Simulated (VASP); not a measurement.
A run of VASP 6.6.1:

The input INCAR:

```
SYSTEM = TiBAsS2
PREC = Accurate
ENCUT = 420
EDIFF = 1E-6
ISMEAR = 0
SIGMA = 0.04
LREAL = .False.
LASPH = .True.
NELM = 120
ALGO = Normal
ISIF = 2
LWAVE = .False.
LCHARG = .False.
LDIPOL = .True.
IDIPOL = 3
DIPOL = 0.5 0.5 0.510
GGA = PE
NBANDS = 24
GGA_COMPAT = .False.
NELMDL = -8
```

File KPOINTS:

```
regular mesh
0
Gamma
  12 12 1
  0 0 0
```

File POSCAR:

```
TiBAsS2
1.0
    3.3993455978      0.0000000000      0.0000000000
   -1.6996727989      2.9439196440      0.0000000000
    0.0000000000      0.0000000000     21.4600000000
S Ti B As
2 1 1 1
Direct
    0.3333333333      0.6666666667      0.3418182648
    0.6666666667      0.3333333333      0.4747959146
    0.0000000000      0.0000000000      0.4080913749
    0.3333333333      0.6666666667      0.6626449037
    0.0000000000      0.0000000000      0.6620437638
```

Potentials or basis: VASP PAW PBE potentials, release 64 (S, Ti_sv, B, As).

Run with:

```sh
$ cat potpaw_PBE.64/S/POTCAR potpaw_PBE.64/Ti_sv/POTCAR potpaw_PBE.64/B/POTCAR potpaw_PBE.64/As/POTCAR > POTCAR
$ mpirun -np 1 vasp_std > vasp.out
```

Hardware: 1 thread of Intel Xeon 8481C (shared host).

Task: How long does it take, and how much memory?

Result: Wall time 2.5 min on 1 thread of Intel Xeon 8481C, on a shared host, peak memory 0.32 GiB. Counts: scf iterations 30, k points 19.
